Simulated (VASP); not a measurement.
# Al (Fm-3m) in VASP: relaxation of cell and atoms with r2SCAN

Aim: the relaxation of cell and atoms of Al with r2SCAN.

Everything below comes from runs of VASP 6.6.1. Logs are shortened: lines on timing, memory, paths and dates and some standing lists are left out, and cuts for length are marked.

## Step 1: The cell of the first run

Symmetry: Fm-3m, No. 225, cubic system. Conventional cell: a = 4.039 Å, b = 4.039 Å, c = 4.039 Å, α = 90.00°, β = 90.00°, γ = 90.00°. Al (site symmetry m-3m) has 12 Al at 2.86 Å within 3.8 Å.

## Step 2: Relaxation of cell and atoms, r2SCAN

POSCAR

```
Al
1.0
    0.0000000000      2.0194648500      2.0194648500
    2.0194648500      0.0000000000      2.0194648500
    2.0194648500      2.0194648500      0.0000000000
Al
1
Direct
    0.0000000000      0.0000000000      0.0000000000
```

INCAR.step1

```
PREC = Accurate
ENCUT = 550
ISMEAR = 0
SIGMA = 0.1
LREAL = False
LASPH = True
NELM = 120
GGA = PE
ALGO = Normal
EDIFF = 1E-5
LWAVE = True
LCHARG = False
GGA_COMPAT = False
IBRION = 2
ISIF = 3
EDIFFG = -0.005
NELMIN = 4
NSW = 100
```

INCAR.step2

```
PREC = Accurate
ENCUT = 550
EDIFF = 1E-7
ISMEAR = 0
SIGMA = 0.1
LREAL = False
LASPH = True
NELM = 120
ALGO = Normal
ISIF = 3
LWAVE = False
LCHARG = False
METAGGA = R2SCAN
LMIXTAU = True
IBRION = 2
NSW = 100
EDIFFG = -0.002
ISTART = 1
GGA_COMPAT = False
NELMIN = 4
```

KPOINTS

```
Automatic mesh
0
Gamma
  18 18 18
```

Potentials or basis: VASP PAW PBE potentials, release 64 (Al).

Launch:

```bash
> cat potpaw_PBE.64/Al/POTCAR > POTCAR
> cp INCAR.step1 INCAR
> mpirun -np 1 vasp_std > vasp.out
> cp INCAR.step2 INCAR
> mpirun -np 1 vasp_std > vasp.out
```

OUTCAR:

```text
PREC = Accurate
   ENCUT = 550
   EDIFF = 1E-7
   ISMEAR = 0
   LREAL = False
   LASPH = True
   NELM = 120
   ISIF = 3
   METAGGA = R2SCAN
   IBRION = 2
   NSW = 100
   EDIFFG = -0.002
   ISTART = 1
   NELMIN = 4

 ion  position               nearest neighbor table
   1  0.000  0.000  0.000-

  LATTYP: Found a face centered cubic cell.
 ALAT       =     4.0389297000

  Lattice vectors:

 A1 = (   0.0000000000,   2.0194648500,   2.0194648500)
 A2 = (   2.0194648500,   0.0000000000,   2.0194648500)
 A3 = (   2.0194648500,   2.0194648500,   0.0000000000)

Analysis of symmetry for initial positions (statically):
=====================================================================
 Subroutine PRICEL returns:
 Original cell was already a primitive cell.

 Routine SETGRP: Setting up the symmetry group for a
 face centered cubic supercell.

 Subroutine GETGRP returns: Found 48 space group operations
 (whereof 48 operations were pure point group operations)
 out of a pool of 48 trial point group operations.

The static configuration has the point symmetry O_h .

Analysis of symmetry for dynamics (positions and initial velocities):
=====================================================================
 Subroutine PRICEL returns:
 Original cell was already a primitive cell.

 Routine SETGRP: Setting up the symmetry group for a
 face centered cubic supercell.

 Subroutine GETGRP returns: Found 48 space group operations
 (whereof 48 operations were pure point group operations)
 out of a pool of 48 trial point group operations.

The dynamic configuration has the point symmetry O_h .

 Subroutine INISYM returns: Found 48 space group operations
 (whereof 48 operations are pure point group operations),
 and found     1 'primitive' translations

----------------------------------------------------------------------------------------

                                     Primitive cell

  volume of cell :      16.4717

  direct lattice vectors                    reciprocal lattice vectors
     0.000000000  2.019464850  2.019464850    -0.247590346  0.247590346  0.247590346
     2.019464850  0.000000000  2.019464850     0.247590346 -0.247590346  0.247590346
     2.019464850  2.019464850  0.000000000     0.247590346  0.247590346 -0.247590346

  length of vectors
[... 104 lines left out ...]
   LORBIT       =      0    0 simple, 1 ext, 2 COOP (PROOUT), +10 PAW based schemes
   METAGGA = R2SCAN    functional components
   LHFCALC =     F    Hartree Fock is set to
   AEXX    =    0.0000 exact exchange contribution
   IVDW    =     0    specifies the selected vdW correction
   LEPSILON=     F    determine dielectric tensor
   LRPA    =     F    only Hartree local field effects (RPA)
 conjugate gradient relaxation of ions
 non-spin polarized calculation
 Gauss-broadening in eV      SIGMA  =   0.10
  energy-cutoff  :      550.00
  volume of cell :       16.47
 maximum number of plane-waves:       531
 NGX is ok and might be reduce to    24

--------------------------------------- Ionic step        1  -------------------------------------------

 number of electron       3.0000000 magnetization

 Free energy of the ion-electron system (eV)
  ---------------------------------------------------
  ext. energy  EPLUGINS =         0.00000000
  ---------------------------------------------------
  free energy    TOTEN  =        -6.73028070 eV

  energy without entropy =       -6.72753038  energy(sigma->0) =       -6.72890554

------------------------ aborting loop because EDIFF is reached ----------------------------------------

  FORCE on cell =-STRESS in cart. coord.  units (eV):
  Direction    XX          YY          ZZ          XY          YZ          ZX
  --------------------------------------------------------------------------------------
  -------------------------------------------------------------------------------------
  Total       -0.3363746     -0.3363746     -0.3363746     -0.0000000     -0.0000000     -0.0000000
  in kB      -32.7186160    -32.7186160    -32.7186160     -0.0000000     -0.0000000     -0.0000000
  external PRESSURE =     -32.7186160 kB  Pullay stress =       0.0000000 kB
[... 86 lines left out ...]
  FREE ENERGIE OF THE ION-ELECTRON SYSTEM (eV)
  ---------------------------------------------------
  free  energy   TOTEN  =        -6.7370067013 eV

  energy  without entropy=       -6.7344923178  energy(sigma->0) =       -6.73574951

[... ionic steps 4 to 13 ...]

--------------------------------------- Ionic step       14  -------------------------------------------

 number of electron       3.0000000 magnetization

------------------------ aborting loop because EDIFF is reached ----------------------------------------
[... 65 lines left out ...]
--------------------------------------- Ionic step       16  -------------------------------------------

 number of electron       3.0000000 magnetization

 Free energy of the ion-electron system (eV)
  ---------------------------------------------------
  ext. energy  EPLUGINS =         0.00000000
  ---------------------------------------------------
  free energy    TOTEN  =        -6.73700579 eV

  energy without entropy =       -6.73448790  energy(sigma->0) =       -6.73574684

 E-fermi :   8.4454     XC(G=0): -11.0561

 val. band max:        8.4369192290   @ k =  -0.3333   0.4444   0.1111
 cond. band min:       8.4865063273   @ k =  -0.3333   0.3889   0.0556
 fundamental gap:      0.0495870984
 Fermi energy:         8.4454255340

 k-point     1 :       0.0000    0.0000    0.0000
  band No.  band energies     occupation
      1      -3.6840      2.00000
      2      21.9933      0.00000
      3      21.9933      0.00000
      4      21.9933      0.00000
      5      24.2252      0.00000
[... 177 lines left out ...]
 k-point    24 :      -0.2222    0.0556    0.0000
  band No.  band energies     occupation
      1      -1.8948      2.00000
      2      12.6177      0.00000
      3      18.6067      0.00000
      4      21.6864      0.00000
      5      23.6280      0.00000

 [... further k-points ...]

------------------------ aborting loop because EDIFF is reached ----------------------------------------

  FORCE on cell =-STRESS in cart. coord.  units (eV):
  Direction    XX          YY          ZZ          XY          YZ          ZX
  --------------------------------------------------------------------------------------
  -------------------------------------------------------------------------------------
  Total       -0.0014762     -0.0014762     -0.0014762     -0.0000000     -0.0000000      0.0000000
  in kB       -0.1492194     -0.1492194     -0.1492194     -0.0000000     -0.0000000      0.0000000
  external PRESSURE =      -0.1492194 kB  Pullay stress =       0.0000000 kB
[... 16 lines left out ...]
  FREE ENERGIE OF THE ION-ELECTRON SYSTEM (eV)
  ---------------------------------------------------
  free  energy   TOTEN  =        -6.7370057853 eV

  energy  without entropy=       -6.7344879016  energy(sigma->0) =       -6.73574684

 reached required accuracy - stopping structural energy minimisation
```

OUTCAR.step1:

```text
PREC = Accurate
   ENCUT = 550
   ISMEAR = 0
   LREAL = False
   LASPH = True
   NELM = 120
   GGA = PE
[... 459 lines left out ...]
 -----------------------------------------------------------------------------------
      2.02025     -0.00000      2.02025        -0.000000      0.000000     -0.000000
 -----------------------------------------------------------------------------------
    total drift:                               -0.000000     -0.000000     -0.000000

  FREE ENERGIE OF THE ION-ELECTRON SYSTEM (eV)
  ---------------------------------------------------
  free  energy   TOTEN  =        -3.7445443149 eV

  energy  without entropy=       -3.7416162896  energy(sigma->0) =       -3.74308030

 reached required accuracy - stopping structural energy minimisation
```

It took 8.9 min on 1 thread of Intel Xeon 8481C, shared host; peak memory 0.15 GiB.

What came out:

* Free energy: -6.7370 eV
* Relaxed volume: 15.85 Å³/atom
* Relaxed cell: a = 2.820 Å, b = 2.820 Å, c = 2.820 Å, α = 60.00°, β = 60.00°, γ = 60.00°
* Space group after relaxing (to 0.1 Å): Fm-3m (No. 225)
* Energy gained by relaxing: 6.7 meV/atom
* Ionic steps: 16
* Pressure after relaxing: 0.0 GPa
* Band gap on the k mesh: zero (an odd number of electrons rules out a gap without spin polarisation)

The path:
| step | energy change (eV) | largest force (eV/Å) | pressure (GPa) | volume (Å³) |
| --- | --- | --- | --- | --- |
| 1 | 0.0000 | 0.0000 | -3.27 | 16.47 |
| 2 | -0.0063 | 0.0000 | 0.99 | 15.68 |
| 3 | -0.0067 | 0.0000 | 0.04 | 15.84 |
| 4 | -0.0067 | 0.0000 | -0.04 | 15.85 |
| 5 | -0.0067 | 0.0000 | -0.04 | 15.85 |
| 6 | -0.0067 | 0.0000 | -0.04 | 15.85 |
| 7 | -0.0067 | 0.0000 | -0.04 | 15.85 |
| 8 | -0.0067 | 0.0000 | -0.04 | 15.85 |
| 9 | -0.0067 | 0.0000 | -0.04 | 15.85 |
| 10 | -0.0067 | 0.0000 | -0.04 | 15.85 |
| 11 | -0.0067 | 0.0000 | -0.03 | 15.85 |
| 12 | -0.0067 | 0.0000 | -0.03 | 15.85 |
| 13 | -0.0067 | 0.0000 | -0.03 | 15.85 |
| 14 | -0.0067 | 0.0000 | -0.03 | 15.85 |
| 15 | -0.0067 | 0.0000 | -0.03 | 15.85 |
| 16 | -0.0067 | 0.0000 | -0.01 | 15.85 |

Final structure:
```yaml
crystal:
  lattice:
    - [0.00000, 1.99372, 1.99372]
    - [1.99372, 0.00000, 1.99372]
    - [1.99372, 1.99372, 0.00000]
  atoms:
    - { symbol: Al, position: [0.00000, 0.00000, 0.00000] }
```

Levels at points of the mesh, in eV from the Fermi level:
| k point | band 1 | band 2 | band 3 | band 4 | band 5 |
| --- | --- | --- | --- | --- | --- |
| (0.00, 0.00, 0.00) | -12.13 | 13.55 | 13.55 | 13.55 | 15.78 |
| (0.50, 0.00, 0.00) | -5.17 | -4.59 | 12.27 | 12.27 | 12.77 |
| (0.50, 0.50, 0.00) | -3.26 | -1.67 | 5.47 | 6.20 | 6.20 |

Caveat: the PAW data sets were made with another functional, which shifts forces and pressure a little.

The gap in the log of VASP goes by the Fermi energy; the results here count the filled bands.